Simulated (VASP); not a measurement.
# ReS2 in VASP: further runs, part 2 of 2

VASP 6.6.1. The steps go on from the part before.

**3. Single point, LDA**

Contents of INCAR:

```
SYSTEM = ReS2
PREC = Accurate
ENCUT = 520
EDIFF = 1E-6
ISMEAR = 0
SIGMA = 0.01
LREAL = .False.
LASPH = .True.
NELM = 120
ALGO = Normal
ISIF = 2
LWAVE = .False.
LCHARG = .False.
GGA = CA
NBANDS = 94
GGA_COMPAT = .False.
NELMDL = -8
```

Contents of KPOINTS:

```
Automatic mesh
0
Gamma
  4 4 1
  0 0 0
```

Contents of POSCAR:

```
ReS2
1.0
    6.2971963801     -0.0070283613      0.0000000000
    3.0861475235      5.6045564958      0.0000000000
    0.0000000000      0.0000000000     23.0000000000
Re S
8 16
Direct
    0.2599904782      0.1783559710      0.3667337334
    0.3826988648      0.5526752851      0.3713786455
    0.8333221830      0.1513039227      0.3684421521
    0.8093674379      0.5800343029      0.3696175270
    0.1481137235      0.9178019915      0.6286213532
    0.2708220879      1.2921212724      0.6332662737
    0.7214451648      0.8904430214      0.6303824717
    0.6974903997      1.3191734116      0.6315578539
    1.0052004520      0.7696332336      0.3180424199
    0.4662931705      0.8010612393      0.3108220727
    0.1762280023      0.9298382093      0.4271518748
    0.1370542918      0.4711060729      0.4368304296
    0.6375698539      0.9617836557      0.4198731829
    0.9661378498      0.3073654618      0.2936716259
    0.6762406681      0.4247612645      0.4445144593
    0.5055827070      0.2601706144      0.3013828182
    0.8932427343      1.5086937108      0.5801268338
    0.3545845632      1.5406391454      0.5728481243
    0.0645194765      1.6694160953      0.6891779128
    0.0252297891      1.2103067589      0.6986171896
    0.5256121425      1.7008441386      0.6819576030
    0.8545719152      1.0457162115      0.5554855204
    0.5646747522      1.1631119327      0.7063283607
    0.3937583014      0.9993713059      0.5631695612
```

Potentials or basis: VASP PAW LDA potentials, release 64 (Re, S).

The run is started by

```sh
> cat potpaw_LDA.64/Re/POTCAR potpaw_LDA.64/S/POTCAR > POTCAR
> mpirun -np 1 vasp_std > vasp.out
```

OUTCAR:

```text
SYSTEM = ReS2
   PREC = Accurate
   ENCUT = 520
   EDIFF = 1E-6
   ISMEAR = 0
   LREAL = .False.
   LASPH = .True.
   NELM = 120
   ISIF = 2
   GGA = CA
   NELMDL = -8

 ion  position               nearest neighbor table
   1  0.260  0.178  0.367-  12 2.30  14 2.34  11 2.35  16 2.39  13 2.43  10 2.48   4 2.76   3 2.77
                             2 2.85
   2  0.383  0.553  0.371-  16 2.30  15 2.34  10 2.36  12 2.39   9 2.43  11 2.48   3 2.76   4 2.78
                             1 2.85
   3  0.833  0.151  0.368-  15 2.33  14 2.34  11 2.36  16 2.40  13 2.41   9 2.44   4 2.67   2 2.76
                             1 2.77
   4  0.809  0.580  0.370-  14 2.33  15 2.34  10 2.36  12 2.40   9 2.42  13 2.43   3 2.67   1 2.76
                             2 2.78
   5  0.148  0.918  0.629-  20 2.30  22 2.34  19 2.36  24 2.39  21 2.43  18 2.48   8 2.76   7 2.78
                             6 2.85
   6  0.271  0.292  0.633-  24 2.30  23 2.34  18 2.35  20 2.39  17 2.43  19 2.48   7 2.76   8 2.77
                             5 2.85
   7  0.721  0.890  0.630-  23 2.33  22 2.34  19 2.36  24 2.40  21 2.42  17 2.43   8 2.67   6 2.76
                             5 2.78
   8  0.697  0.319  0.632-  22 2.33  23 2.34  18 2.36  20 2.40  17 2.41  21 2.44   7 2.67   5 2.76
                             6 2.77
   9  0.005  0.770  0.318-   4 2.42   2 2.43   3 2.44
  10  0.466  0.801  0.311-   2 2.36   4 2.36   1 2.48
  11  0.176  0.930  0.427-   1 2.35   3 2.36   2 2.48
  12  0.137  0.471  0.437-   1 2.30   2 2.39   4 2.40
  13  0.638  0.962  0.420-   3 2.41   1 2.43   4 2.43
  14  0.966  0.307  0.294-   4 2.33   3 2.34   1 2.34
[... 8 lines left out ...]
  23  0.565  0.163  0.706-   7 2.33   8 2.34   6 2.34
  24  0.394  0.999  0.563-   6 2.30   5 2.39   7 2.40

  LATTYP: Found a simple monoclinic cell.
 ALAT       =     6.2972003023
 B/A-ratio  =     3.6524167719
 C/A-ratio  =     1.0160189302
 COS(beta)  =    -0.4813776712

  Lattice vectors:

 A1 = (   6.2971963801,  -0.0070283613,   0.0000000000)
 A2 = (   0.0000000000,   0.0000000000,  23.0000000000)
 A3 = (  -3.0861475235,  -5.6045564958,   0.0000000000)

Analysis of symmetry for initial positions (statically):
=====================================================================
 Subroutine PRICEL returns:
 Original cell was already a primitive cell.

 Routine SETGRP: Setting up the symmetry group for a
 simple monoclinic supercell.

 Subroutine GETGRP returns: Found  2 space group operations
 (whereof  1 operations were pure point group operations)
 out of a pool of  4 trial point group operations.

The static configuration has the point symmetry C_1 .
 The point group associated with its full space group is S_2 .

Analysis of symmetry for dynamics (positions and initial velocities):
=====================================================================
 Subroutine PRICEL returns:
 Original cell was already a primitive cell.

 Routine SETGRP: Setting up the symmetry group for a
 simple monoclinic supercell.

 Subroutine GETGRP returns: Found  2 space group operations
 (whereof  1 operations were pure point group operations)
 out of a pool of  4 trial point group operations.

The dynamic configuration has the point symmetry C_1 .
 The point group associated with its full space group is S_2 .

 Subroutine INISYM returns: Found  2 space group operations
 (whereof  1 operations are pure point group operations),
[... 103 lines left out ...]
 -0.250000  0.250000  0.000000      2.000000
  0.000000  0.500000  0.000000      1.000000
  0.250000  0.500000  0.000000      2.000000
  0.500000  0.500000  0.000000      1.000000
   k-points           NKPTS =     10   k-points in BZ     NKDIM =     10   number of bands    NBANDS=     94
   number of dos      NEDOS =    301   number of ions     NIONS =     24
   total plane-waves  NPLWV = 414720
   dimension x,y,z NGX =    48 NGY =   48 NGZ =  180
   dimension x,y,z NGXF=    96 NGYF=   96 NGZF=  360
   ions per type =               8  16
   NGX,Y,Z   is equivalent  to a cutoff of  12.67, 12.47, 13.01 a.u.
   NGXF,Y,Z  is equivalent  to a cutoff of  25.34, 24.94, 26.02 a.u.
 SYSTEM =  ReS2
   PREC   = accura    normal or accurate (medium, high low for compatibility)
   ISTART =      0    job   : 0-new  1-cont  2-samecut
   ICHARG =      2    charge: 1-file 2-atom 10-const
   ISPIN  =      1    spin polarized calculation?
   LNONCOLLINEAR =      F non collinear calculations
   LSORBIT =      F    spin-orbit coupling
   LASPH  =      T    aspherical Exc in radial PAW
   ENCUT  =  520.0 eV  38.22 Ry    6.18 a.u.  11.71 11.90 42.76*2*pi/ulx,y,z
   NELM   =    120;   NELMIN=  2; NELMDL= -8     # of ELM steps
   EDIFF  = 0.1E-05   stopping-criterion for ELM
   LREAL  =      F    real-space projection
   EDIFFG = 0.1E-04   stopping-criterion for IOM
   NSW    =      0    number of steps for IOM
   IBRION =     -1    ionic relax: 0-MD 1-quasi-New 2-CG
   NFREE  =      0    steps in history (QN), initial steepest desc. (CG)
   ISIF   =      2    stress and relaxation
   ISYM   =      2    0-nonsym 1-usesym 2-fastsym
   POTIM  = 0.5000    time-step for ionic-motion
   TEBEG  =    0.0;   TEEND  =   0.0 temperature during run
   PSTRESS=    0.0 pullay stress
   NELECT =     152.0000    total number of electrons
   NUPDOWN=      -1.0000    fix difference up-down
   EMIN   =  10.00;   EMAX   =-10.00  energy-range for DOS
   EFERMI =   0.00;   METHOD = LEGACY
   ISMEAR =     0;   SIGMA  =   0.01  broadening in eV -4-tet -1-fermi 0-gaus
   EFERMI_NEDOS =   21; number of points for ismear=-14 and -15
   IALGO  =     38    algorithm
   IMIX   =      4    mixing-type and parameters
     AMIX     =   0.40;   BMIX     =  1.00
     AMIX_MAG =   1.60;   BMIX_MAG =  1.00
  volume/ion in A,a.u.               =      33.84       228.39
  Fermi-wavevector in a.u.,A,eV,Ry     =   0.936401  1.769540 11.930213  0.876846
  Thomas-Fermi vector in A             =   2.063406
   LORBIT       =      0    0 simple, 1 ext, 2 COOP (PROOUT), +10 PAW based schemes
   GGA     = CA    functional components
   LHFCALC =     F    Hartree Fock is set to
   AEXX    =    0.0000 exact exchange contribution
   IVDW    =     0    specifies the selected vdW correction
   LEPSILON=     F    determine dielectric tensor
   LRPA    =     F    only Hartree local field effects (RPA)
 non-spin polarized calculation
 Gauss-broadening in eV      SIGMA  =   0.01
  energy-cutoff  :      520.00
  volume of cell :      812.24
 maximum number of plane-waves:     21894
 NGX is ok and might be reduce to    48
   NGX = 23   NGY = 23   NGZ = 85

 number of electron     152.0000001 magnetization

 Free energy of the ion-electron system (eV)
  ---------------------------------------------------
  ext. energy  EPLUGINS =         0.00000000
  ---------------------------------------------------
  free energy    TOTEN  =      -200.05481172 eV

  energy without entropy =     -200.05481172  energy(sigma->0) =     -200.05481172

 E-fermi :   0.2006     XC(G=0):  -6.2162

 val. band max:        0.1158676176   @ k =   0.0000   0.0000   0.0000
 cond. band min:       1.4784516675   @ k =   0.0000   0.0000   0.0000
 fundamental gap:      1.3625840499
 Fermi energy:         0.2005550192

 k-point     1 :       0.0000    0.0000    0.0000
  band No.  band energies     occupation
      1     -14.9702      2.00000
      2     -14.8674      2.00000
      3     -13.4712      2.00000
      4     -13.3559      2.00000
      5     -13.0330      2.00000
      6     -13.0028      2.00000
[... 899 lines left out ...]
     87       2.5828      0.00000
     88       2.6263      0.00000
 [bands above 88 left out]

------------------------ aborting loop because EDIFF is reached ----------------------------------------

  FORCE on cell =-STRESS in cart. coord.  units (eV):
  Direction    XX          YY          ZZ          XY          YZ          ZX
  --------------------------------------------------------------------------------------
  -------------------------------------------------------------------------------------
  Total        2.6645528      2.7496842      2.5343350     -0.0456652     -0.0976576      0.0022324
  in kB        5.2559564      5.4238822      4.9990958     -0.0900767     -0.1926343      0.0044035
  external PRESSURE =       5.2263114 kB  Pullay stress =       0.0000000 kB

 VOLUME and BASIS-vectors are now :
 -----------------------------------------------------------------------------
  energy-cutoff  :      520.00
  volume of cell :      812.24
      direct lattice vectors                 reciprocal lattice vectors
     6.297196380 -0.007028361  0.000000000     0.158703291 -0.087389925  0.000000000
     3.086147524  5.604556496  0.000000000     0.000199021  0.178316659  0.000000000
     0.000000000  0.000000000 23.000000000     0.000000000  0.000000000  0.043478261

 POSITION                                       TOTAL-FORCE (eV/Angst)
 -----------------------------------------------------------------------------------
      2.18764      0.99778      8.43488         0.021494     -0.020336     -0.016698
      4.11557      3.09481      8.54171        -0.021295      0.021226      0.015205
      5.71454      0.84213      8.47417        -0.013036     -0.041958     -0.008356
      6.88682      3.24515      8.50120         0.013240      0.044077      0.008944
      3.76517      5.14283     14.45829         0.021295     -0.021226     -0.015205
      2.60695      1.63531     14.56512        -0.021494      0.020336      0.016698
[... 16 lines left out ...]
      4.05926      0.91020     16.24555        -0.001167     -0.000242      0.166176
      5.56378      5.59827     12.95290        -0.002047     -0.032582     -0.129373
 -----------------------------------------------------------------------------------
    total drift:                               -0.001249     -0.002501     -0.000038

  FREE ENERGIE OF THE ION-ELECTRON SYSTEM (eV)
  ---------------------------------------------------
  free  energy   TOTEN  =      -200.0548117165 eV

  energy  without entropy=     -200.0548117165  energy(sigma->0) =     -200.05481172
```

Run time: 41 min. Hardware: 1 thread of Intel Xeon 6975P-C (Granite Rapids), shared host; peak memory 0.88 GiB.

Results:

* Free energy: -200.0548 eV
* Largest force: 0.166 eV/Å
* Band gap on the k mesh: 1.36 eV

Forces in eV/Å, atoms in the order of the input:
```
Re   0.021 -0.020 -0.017
Re  -0.021  0.021  0.015
Re  -0.013 -0.042 -0.008
Re   0.013  0.044  0.009
Re   0.021 -0.021 -0.015
Re  -0.021  0.020  0.017
Re  -0.013 -0.044 -0.009
Re   0.013  0.042  0.008
S    0.006  0.010 -0.069
S   -0.005  0.046 -0.090
S    0.004 -0.047  0.093
S    0.002  0.033  0.129
S   -0.005 -0.010  0.072
S    0.001  0.000 -0.166
S   -0.001  0.006  0.159
S   -0.002 -0.034 -0.130
S    0.005  0.010 -0.072
S   -0.004  0.047 -0.093
S    0.005 -0.046  0.090
S    0.002  0.034  0.130
S   -0.006 -0.010  0.069
S    0.001 -0.006 -0.159
S   -0.001  0.000  0.166
S   -0.002 -0.033 -0.129
```

Levels at points of the mesh, in eV from the valence-band top:
```csv
k point,band 74,band 75,band 76,band 77,band 78,band 79
"(0.00, 0.00, 0.00)",-0.25,-0.16,0.00,1.36,1.45,1.96
"(0.50, 0.00, 0.00)",-0.48,-0.41,-0.39,1.63,1.66,1.94
"(0.00, 0.50, 0.00)",-0.35,-0.19,-0.19,1.60,1.67,1.83
"(0.50, 0.50, 0.00)",-0.51,-0.47,-0.39,1.61,1.71,1.76
```

Caveat: spin-orbit coupling is left out, which moves the levels of the heavy elements.

**4. Single point, LDA**

Contents of INCAR:

```
ALGO = Normal
EDIFF = 1E-6
ENCUT = 520
GGA_COMPAT = False
ISIF = 2
ISMEAR = 0
LASPH = True
LCHARG = False
LREAL = False
LWAVE = False
NBANDS = 94
NELM = 120
NELMDL = -8
PREC = Accurate
SIGMA = 0.01
```

Contents of KPOINTS:

```
k-points
0
Gamma
  4 4 1
```

Contents of POSCAR:

```
ReS2
1.0
    6.2971963801     -0.0070283613      0.0000000000
    3.0861475235      5.6045564958      0.0000000000
    0.0000000000      0.0000000000     23.0000000000
Re S
8 16
Direct
    0.2599904782      0.1783559710      0.3667337334
    0.3826988648      0.5526752851      0.3713786455
    0.8333221830      0.1513039227      0.3684421521
    0.8093674379      0.5800343029      0.3696175270
    0.1554965200      0.9124584624      0.6286213532
    0.2782048844      1.2867777433      0.6332662737
    0.7288279613      0.8850994923      0.6303824717
    0.7048731962      1.3138298824      0.6315578539
    1.0052004520      0.7696332336      0.3180424199
    0.4662931705      0.8010612393      0.3108220727
    0.1762280023      0.9298382093      0.4271518748
    0.1370542918      0.4711060729      0.4368304296
    0.6375698539      0.9617836557      0.4198731829
    0.9661378498      0.3073654618      0.2936716259
    0.6762406681      0.4247612645      0.4445144593
    0.5055827070      0.2601706144      0.3013828182
    0.9006255308      1.5033501816      0.5801268338
    0.3619673597      1.5352956162      0.5728481243
    0.0719022730      1.6640725661      0.6891779128
    0.0326125856      1.2049632298      0.6986171896
    0.5329949390      1.6955006094      0.6819576030
    0.8619547116      1.0403726823      0.5554855204
    0.5720575487      1.1577684036      0.7063283607
    0.4011410979      0.9940277768      0.5631695612
```

The run is started by

```sh
> cat potpaw_LDA.64/Re/POTCAR potpaw_LDA.64/S/POTCAR > POTCAR
> mpirun -np 1 vasp_std > vasp.out
```

Run time: 38 min. Hardware: 1 thread of Oxide Virtual Turin-like, shared host; peak memory 0.87 GiB.

The run converged. Its results:

```
Free energy            : -200.0546 eV
Largest force          : 0.166 eV/Å
Band gap on the k mesh : 1.36 eV
```

Forces on the atoms (eV/Å):
```
Re   0.023 -0.021 -0.016
Re  -0.020  0.021  0.016
Re  -0.012 -0.042 -0.009
Re   0.015  0.044  0.009
Re   0.020 -0.021 -0.016
Re  -0.023  0.021  0.016
Re  -0.015 -0.044 -0.009
Re   0.012  0.042  0.009
S    0.006  0.010 -0.069
S   -0.004  0.046 -0.090
S    0.009 -0.047  0.090
S    0.005  0.034  0.130
S   -0.003 -0.009  0.070
S    0.001  0.001 -0.166
S    0.001 -0.001  0.163
S   -0.003 -0.034 -0.130
S    0.003  0.009 -0.070
S   -0.009  0.047 -0.090
S    0.004 -0.046  0.090
S    0.003  0.034  0.130
S   -0.006 -0.010  0.069
S   -0.001  0.001 -0.163
S   -0.001 -0.001  0.166
S   -0.005 -0.034 -0.130
```

Levels at points of the mesh, in eV from the valence-band top:
```
           k point  band 73  band 74  band 75  band 76  band 77  band 78  band 79  band 80
(0.00, 0.00, 0.00)    -0.38    -0.25    -0.16     0.00     1.36     1.45     1.96     2.04
(0.50, 0.00, 0.00)    -0.50    -0.49    -0.41    -0.39     1.63     1.66     1.94     1.96
(0.00, 0.50, 0.00)    -0.42    -0.36    -0.19    -0.19     1.60     1.67     1.83     1.95
(0.50, 0.50, 0.00)    -0.52    -0.51    -0.47    -0.39     1.61     1.71     1.77     1.84
```

Caveat: spin-orbit coupling is left out, which moves the levels of the heavy elements.

**5. The runs side by side**

```csv
cell,gap on the mesh (eV),largest force (eV/Å)
"as given, atomic positions A",1.37,0.17
"as given, atomic positions B",1.36,0.17
"as given, atomic positions C",1.36,0.17
```

Alike in all rows: task single point; level LDA; potentials or basis VASP PAW LDA potentials, release 64 (Re, S); no spin polarisation; k mesh 4 × 4 × 1; cutoff (eV) 520; smearing gaussian 0.01 eV.

Caveats: spin-orbit coupling is left out, which moves the levels of the heavy elements.

Total energies depend on the potentials used, so only differences within one code and one set of settings carry meaning.
